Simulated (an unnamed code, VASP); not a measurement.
## MgB4C: VASP beside the unnamed code

```xyz
6
Lattice="2.8624 -4.3268 0.0000 2.8624 4.3268 0.0000 0.0000 0.0000 3.6219" Properties=species:S:1:pos:R:3 pbc="T T T"
Mg    0.0000    0.0000    1.8110
B     2.8624   -2.5040    2.8001
B     2.8624    2.5040    2.8001
B     2.8624   -2.5040    0.8219
B     2.8624    2.5040    0.8219
C     0.0000    0.0000    0.0000
```

Alike in both runs: task relaxation of cell and atoms; functional PBE; k mesh 8 × 8 × 10; occupations gaussian, width 0.1 eV; no spin polarisation.

```csv
,VASP,unnamed code
version,VASP 6.6.1,unnamed code
potentials or method,"VASP PAW PBE potentials, release 64 (Mg, B, C), cutoff 600 eV","scalar-relativistic, plane waves, PAW"
valence electrons in the cell,18,26
```

The unnamed code gave:

```
gap on the k mesh at the Fermi level, each at its own relaxed structure (eV) : none
relaxed volume (Å³/atom)                                                     : 9.74
relaxed cell length with the largest relative difference (Å)                 : 6.851
```

Which values does VASP return?

gap on the k mesh at the Fermi level, each at its own relaxed structure (eV): none; relaxed volume (Å³/atom): 10.27; relaxed cell length with the largest relative difference (Å): 5.805.

A gap of «none» marks a metal or a gap that the smearing closes. One of these differences is far larger than is usual between the two programs; its cause wasn't traced. VASP's potentials hold 18 valence electrons a cell and the unnamed code's 26, so a difference there can come from the potentials and not from the codes.

Noted on VASP's run: the volume moved by over 15 %.

Cost of the runs:

- unnamed code: 286 s of wall time on 1 thread of an Intel Xeon 6975P-C (Granite Rapids), started by `dft run input.yaml --threads 1 --pin off --max-ram 2048MiB --backend cpu --events-out ev --progress --plain --runs-dir out`.

Each run was timed once on a shared host, so it is rough. The unnamed code's time covers its whole relaxation, of 49 steps. The unnamed code was a development build.
